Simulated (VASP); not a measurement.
# Pt (Fm-3m) in VASP: a series of runs

Aim: see how the results for Pt move with the level of theory and the settings. Levels: LDA, PBE. Tasks: elastic constants.

All numbers are computed with VASP 6.6.1; they aren't measurements. Logs are shortened: lines on timing, memory, paths and dates and some standing lists are left out, and cuts for length are marked.

### 1 The cell of the first run

It takes space group Fm-3m (No. 225, cubic). The conventional cell has a = 3.922 Å, b = 3.922 Å, c = 3.922 Å, α = 90.00°, β = 90.00°, γ = 90.00°. Pt (site symmetry m-3m) has 12 Pt at 2.77 Å within 3.7 Å.

### 2 Elastic constants, LDA

File INCAR:

```
SYSTEM = Pt
PREC = Accurate
ENCUT = 600
EDIFF = 1E-8
ISMEAR = -1
SIGMA = 0.05
LREAL = .False.
LASPH = .True.
NELM = 100
ALGO = Normal
ISIF = 3
LWAVE = .False.
LCHARG = .False.
GGA = CA
IBRION = 6
NFREE = 2
POTIM = 0.015
NSW = 1
```

File KPOINTS:

```
regular mesh
0
Gamma
  9 9 9
  0 0 0
```

File POSCAR:

```
Pt
1.0
    0.0000000000      1.9609000000      1.9609000000
    1.9609000000      0.0000000000      1.9609000000
    1.9609000000      1.9609000000      0.0000000000
Pt
1
Direct
    0.0000000000      0.0000000000      0.0000000000
```

Potentials or basis: VASP PAW LDA potentials, release 64 (Pt).

Command:

```sh
$ cat potpaw_LDA.64/Pt/POTCAR > POTCAR
$ mpirun -np 1 vasp_std > vasp.out
```

OUTCAR:

```text
SYSTEM = Pt
   PREC = Accurate
   ENCUT = 600
   EDIFF = 1E-8
   ISMEAR = -1
   LREAL = .False.
   LASPH = .True.
   NELM = 100
   ISIF = 3
   GGA = CA
   IBRION = 6
   NFREE = 2
   POTIM = 0.015
   NSW = 1

 ion  position               nearest neighbor table
   1  0.000  0.000  0.000-

  LATTYP: Found a face centered cubic cell.
 ALAT       =     3.9218000000

  Lattice vectors:

 A1 = (   0.0000000000,   1.9609000000,   1.9609000000)
 A2 = (   1.9609000000,   0.0000000000,   1.9609000000)
 A3 = (   1.9609000000,   1.9609000000,   0.0000000000)

Analysis of symmetry for initial positions (statically):
=====================================================================
 Subroutine PRICEL returns:
 Original cell was already a primitive cell.

 Routine SETGRP: Setting up the symmetry group for a
 face centered cubic supercell.

 Subroutine GETGRP returns: Found 48 space group operations
 (whereof 48 operations were pure point group operations)
 out of a pool of 48 trial point group operations.

The static configuration has the point symmetry O_h .

Analysis of symmetry for dynamics (positions and initial velocities):
=====================================================================
 Subroutine PRICEL returns:
 Original cell was already a primitive cell.

 Routine SETGRP: Setting up the symmetry group for a
 face centered cubic supercell.

 Subroutine GETGRP returns: Found 48 space group operations
 (whereof 48 operations were pure point group operations)
 out of a pool of 48 trial point group operations.

The dynamic configuration has the point symmetry O_h .

 Subroutine INISYM returns: Found 48 space group operations
 (whereof 48 operations are pure point group operations),
 and found     1 'primitive' translations

----------------------------------------------------------------------------------------

                                     Primitive cell

  volume of cell :      15.0798

  direct lattice vectors                    reciprocal lattice vectors
     0.000000000  1.960900000  1.960900000    -0.254984956  0.254984956  0.254984956
     1.960900000  0.000000000  1.960900000     0.254984956 -0.254984956  0.254984956
     1.960900000  1.960900000  0.000000000     0.254984956  0.254984956 -0.254984956

  length of vectors
     2.773131374  2.773131374  2.773131374     0.441646899  0.441646899  0.441646899

  position of ions in fractional coordinates (direct lattice)
     0.000000000  0.000000000  0.000000000

  ion indices of the primitive-cell ions
   primitive index   ion index
                 1           1

----------------------------------------------------------------------------------------

 KPOINTS: regular mesh

Automatic generation of k-mesh.
 Grid dimensions read from file:
 generate k-points for:    9    9    9

 Generating k-lattice:

  Cartesian coordinates                     Fractional coordinates (reciprocal lattice)
    -0.028331662  0.028331662  0.028331662     0.111111111  0.000000000  0.000000000
     0.028331662 -0.028331662  0.028331662     0.000000000  0.111111111  0.000000000
     0.028331662  0.028331662 -0.028331662     0.000000000  0.000000000  0.111111111

  Length of vectors
     0.049071878  0.049071878  0.049071878

  Shift w.r.t. Gamma in fractional coordinates (k-lattice)
     0.000000000  0.000000000  0.000000000

[... 88 lines left out ...]

--------------------------------------- Ionic step        1  -------------------------------------------

 number of electron      10.0000000 magnetization

 Free energy of the ion-electron system (eV)
  ---------------------------------------------------
  ext. energy  EPLUGINS =         0.00000000
  ---------------------------------------------------
  free energy    TOTEN  =        -7.53639858 eV

  energy without entropy =       -7.52480125  energy(sigma->0) =       -7.53059992

------------------------ aborting loop because EDIFF is reached ----------------------------------------

  FORCE on cell =-STRESS in cart. coord.  units (eV):
  Direction    XX          YY          ZZ          XY          YZ          ZX
  --------------------------------------------------------------------------------------
  -------------------------------------------------------------------------------------
  Total       -0.5488602     -0.5488602     -0.5488602     -0.0000000      0.0000000      0.0000000
  in kB      -58.3144193    -58.3144193    -58.3144193     -0.0000000      0.0000000      0.0000000
  external PRESSURE =     -58.3144193 kB  Pullay stress =       0.0000000 kB
[... 86 lines left out ...]
  FREE ENERGIE OF THE ION-ELECTRON SYSTEM (eV)
  ---------------------------------------------------
  free  energy   TOTEN  =        -7.5406290922 eV

  energy  without entropy=       -7.5292311037  energy(sigma->0) =       -7.53493010

[... ionic steps 4 to 12 ...]

--------------------------------------- Ionic step       13  -------------------------------------------

 number of electron      10.0000000 magnetization

------------------------ aborting loop because EDIFF is reached ----------------------------------------
[... 65 lines left out ...]
--------------------------------------- Ionic step       15  -------------------------------------------

 number of electron      10.0000000 magnetization

 Free energy of the ion-electron system (eV)
  ---------------------------------------------------
  ext. energy  EPLUGINS =         0.00000000
  ---------------------------------------------------
  free energy    TOTEN  =        -7.53639853 eV

  energy without entropy =       -7.52480119  energy(sigma->0) =       -7.53059986

 E-fermi :  11.1613     XC(G=0): -13.6871

 val. band max:       11.1152625011   @ k =   0.4444   0.4444   0.0000
 cond. band min:      11.1696359445   @ k =   0.4444   0.1111   0.0000
 fundamental gap:      0.0543734434
 Fermi energy:        11.1612939521

 k-point     1 :       0.0000    0.0000    0.0000
  band No.  band energies     occupation
      1       0.8930      2.00000
      2       7.3226      2.00000
      3       7.3226      2.00000
      4       7.3226      2.00000
      5       9.5191      2.00000
      6       9.5191      2.00000
      7      25.7603      0.00000
      8      30.6849      0.00000
      9      30.6849      0.00000
[... 265 lines left out ...]
 k-point    24 :       0.4444    0.4444    0.0000
  band No.  band energies     occupation
      1       4.1090      2.00000
      2       4.5551      2.00000
      3      11.1153      1.43034
      4      11.4113      0.01337
      5      11.4113      0.01337
      6      12.0865      0.00000
      7      21.0772      0.00000
      8      22.8772      0.00000
      9      22.8772      0.00000

 [... further k-points ...]
[... 5 lines left out ...]
  --------------------------------------------------------------------------------------
  -------------------------------------------------------------------------------------
  Total       -0.5489194     -0.5489194     -0.5489194      0.0000000     -0.0000000     -0.0000000
  in kB      -58.3207159    -58.3207159    -58.3207159      0.0000000     -0.0000000     -0.0000000
  external PRESSURE =     -58.3207159 kB  Pullay stress =       0.0000000 kB
[... 16 lines left out ...]
  FREE ENERGIE OF THE ION-ELECTRON SYSTEM (eV)
  ---------------------------------------------------
  free  energy   TOTEN  =        -7.5363985346 eV

  energy  without entropy=       -7.5248011935  energy(sigma->0) =       -7.53059986

 INTERNAL STRAIN TENSORS FROM STRAINED CELLS
 ============================================

 INTERNAL STRAIN TENSOR FOR ION    1 for displacements in x,y,z  (eV/Angst):
          X           Y           Z          XY          YZ          ZX
  --------------------------------------------------------------------------------
  x     0.00000    -0.00000    -0.00000     0.00000     0.00000     0.00000
  y     0.00000    -0.00000    -0.00000     0.00000     0.00000     0.00000
  z    -0.00000     0.00000     0.00000     0.00000    -0.00000     0.00000

 INTERNAL STRAIN TENSORS FROM DISPLACED ATOMS
 ============================================

 INTERNAL STRAIN TENSOR FOR ION    1 for displacements in x,y,z  (eV/Angst):
          X           Y           Z          XY          YZ          ZX
  --------------------------------------------------------------------------------
  x     0.00000     0.00000     0.00000     0.00000     0.00000     0.00000
  y     0.00000     0.00000     0.00000     0.00000     0.00000     0.00000
  z     0.00000     0.00000     0.00000     0.00000     0.00000     0.00000

 Eigenvectors and eigenvalues of the dynamical matrix
 ----------------------------------------------------

   1 f  =    0.000000 THz     0.000000 2PiTHz    0.000000 cm-1     0.000000 meV
             X         Y         Z           dx          dy          dz
      0.000000  0.000000  0.000000     0.707107   -0.707107    0.000000

   2 f  =    0.000000 THz     0.000000 2PiTHz    0.000000 cm-1     0.000000 meV
             X         Y         Z           dx          dy          dz
      0.000000  0.000000  0.000000    -0.707107   -0.707107    0.000000

   3 f  =    0.000000 THz     0.000000 2PiTHz    0.000000 cm-1     0.000000 meV
             X         Y         Z           dx          dy          dz
      0.000000  0.000000  0.000000     0.000000    0.000000    1.000000

--------------------------------------------------------------------------------------------------------

 ELASTIC MODULI CONTR FROM IONIC RELAXATION (kBar)
 Direction    XX          YY          ZZ          XY          YZ          ZX
 --------------------------------------------------------------------------------
 XX           0.0000      0.0000      0.0000      0.0000      0.0000      0.0000
 YY           0.0000      0.0000      0.0000      0.0000      0.0000      0.0000
 ZZ           0.0000      0.0000      0.0000      0.0000      0.0000      0.0000
 XY           0.0000      0.0000      0.0000      0.0000      0.0000      0.0000
 YZ           0.0000      0.0000      0.0000      0.0000      0.0000      0.0000
 ZX           0.0000      0.0000      0.0000      0.0000      0.0000      0.0000
 --------------------------------------------------------------------------------

 TOTAL ELASTIC MODULI (kBar)
 Direction    XX          YY          ZZ          XY          YZ          ZX
 --------------------------------------------------------------------------------
 XX        3723.6933   2385.6147   2385.6147     -0.0000      0.0000      0.0000
 YY        2385.6147   3723.6933   2385.6147      0.0000      0.0000      0.0000
 ZZ        2385.6147   2385.6147   3723.6933     -0.0000      0.0000      0.0000
 XY          -0.0000      0.0000     -0.0000    727.9910      0.0000      0.0000
 YZ           0.0000      0.0000      0.0000      0.0000    727.9910      0.0000
 ZX           0.0000      0.0000      0.0000      0.0000      0.0000    727.9910
 --------------------------------------------------------------------------------
```

Run time: 89 s. Hardware: 1 thread of Intel Xeon Platinum 8488C (Sapphire Rapids), shared host; peak memory 0.21 GiB.

Results:

- Elastic constants C11, C12, C44: 367, 233, 73 GPa
- Voigt bulk modulus: 277 GPa

Elastic tensor in Voigt notation (GPa, in the Cartesian axes of the cell as first typed):
```
367 233 233   0   0   0
233 367 233   0   0   0
233 233 367   0   0   0
  0   0   0  73   0   0
  0   0   0   0  73   0
  0   0   0   0   0  73
```

Clamped-ion elastic tensor (GPa):
```
367 233 233   0   0   0
233 367 233   0   0   0
233 233 367   0   0   0
  0   0   0  73   0   0
  0   0   0   0  73   0
  0   0   0   0   0  73
```

On the elastic constants: the cell is under a tension of 5.8 GPa (a pressure of −5.8 GPa), the mean of the first three numbers on OUTCAR's first "in kB" line. By the convention of its IBRION = 6 tables, VASP leaves the pressure out of the nine constants of the upper-left block (C11, C12, …, C33). The slopes of stress against strain, which give the moduli and decide stability, include it. So 5.8 GPa was taken from those nine, and the others, such as C44, are unchanged. That makes C11 367 GPa in place of 372, and the Voigt bulk modulus 277 GPa in place of 283. The table in the OUTCAR excerpt is as VASP printed it.

Caveat: the cell is under stress, which shifts elastic constants; spin-orbit coupling is left out, which moves the levels of the heavy elements.

### 3 Elastic constants, PBE

INCAR: that of step 2 with these lines changed.

```diff
@@ -9,3 +9,3 @@
 NELM = 100
-ALGO = Normal
+ALGO = Fast
 ISIF = 3
@@ -13,3 +13,4 @@
 LCHARG = .False.
-GGA = CA
+GGA = PE
+NBANDS = 11
 IBRION = 6
```

File KPOINTS:

```
Automatic mesh
0
Gamma
  9 9 9
  0 0 0
```

POSCAR is that of step 2.

Potentials or basis: VASP PAW PBE potentials, release 64 (Pt).

Command:

```sh
$ cat potpaw_PBE.64/Pt/POTCAR > POTCAR
$ mpirun -np 1 vasp_std > vasp.out
```

It took 2.4 min on 1 thread of Intel Xeon Platinum 8488C (Sapphire Rapids), shared host; peak memory 0.21 GiB.

The run converged. Its results:

| Quantity | Value |
| --- | --- |
| Elastic constants C11, C12, C44 | 392, 256, 82 GPa |
| Voigt bulk modulus | 301 GPa |

Elastic tensor in Voigt notation (GPa, in the Cartesian axes of the cell as first typed):
```
392 256 256   0   0   0
256 392 256   0   0   0
256 256 392   0   0   0
  0   0   0  82   0   0
  0   0   0   0  82   0
  0   0   0   0   0  82
```

Clamped-ion elastic tensor (GPa):
```
392 256 256   0   0   0
256 392 256   0   0   0
256 256 392   0   0   0
  0   0   0  82   0   0
  0   0   0   0  82   0
  0   0   0   0   0  82
```

On the elastic constants: here the cell is under a pressure of 9.3 GPa, so 9.3 GPa was added to the nine constants of the upper-left block (C11, C12, …, C33). That makes C11 392 GPa in place of 383, and the Voigt bulk modulus 301 GPa in place of 292.

Caveat: the cell is under stress, which shifts elastic constants; spin-orbit coupling is left out, which moves the levels of the heavy elements.
